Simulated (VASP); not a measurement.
**Ta: single point with PBEsol**

Crystal: Ta.

```
Ta
1.0
     0.00000    2.63678    2.63678
     2.63678    0.00000    2.63678
     2.63678    2.63678    0.00000
Ta
2
Direct
  0.00000 0.00000 0.00000
  0.25000 0.25000 0.25000
```

This isn't the form of Ta at room conditions, which is bcc.

* Program: VASP 6.6.1
* Task: single point
* Functional: PBEsol
* Potentials or basis: VASP PAW PBE potentials, release 64 (Ta_pv)
* Cutoff: 500 eV
* k mesh: 12 × 12 × 12
* Occupations: fermi-dirac, width 0.1 eV
* Spin: no spin polarisation
* Dipole correction: no
* Further INCAR settings: ALGO = Normal; EDIFF = 1e-06; NBANDS = 18

| Item | Value |
| --- | --- |
| Pressure | 61.7 GPa |
| Band gap on the k mesh | zero (bands 11 and 12 overlap by 1.84 eV) |

Levels at points of the mesh, in eV from the Fermi level:
```tsv
k point	band 8	band 9	band 10	band 11	band 12	band 13	band 14	band 15
(0.00, 0.00, 0.00)	-2.71	-2.71	-0.57	-0.57	-0.57	2.91	2.91	2.91
(0.50, 0.00, 0.00)	-2.98	-2.42	-2.42	-1.18	-1.18	1.02	4.97	4.97
(0.50, 0.50, 0.00)	-4.19	-1.09	-1.09	0.35	0.35	1.69	1.69	6.56
```

It took 26 s on 1 thread of Intel(R) Xeon(R) Processor (Emerald Rapids), on a shared host, peak memory 0.18 GiB.

Caveat: the cell stands under pressure; the PAW data sets were made with another functional, which shifts forces and pressure a little; spin-orbit coupling is left out, which moves the levels of the heavy elements.
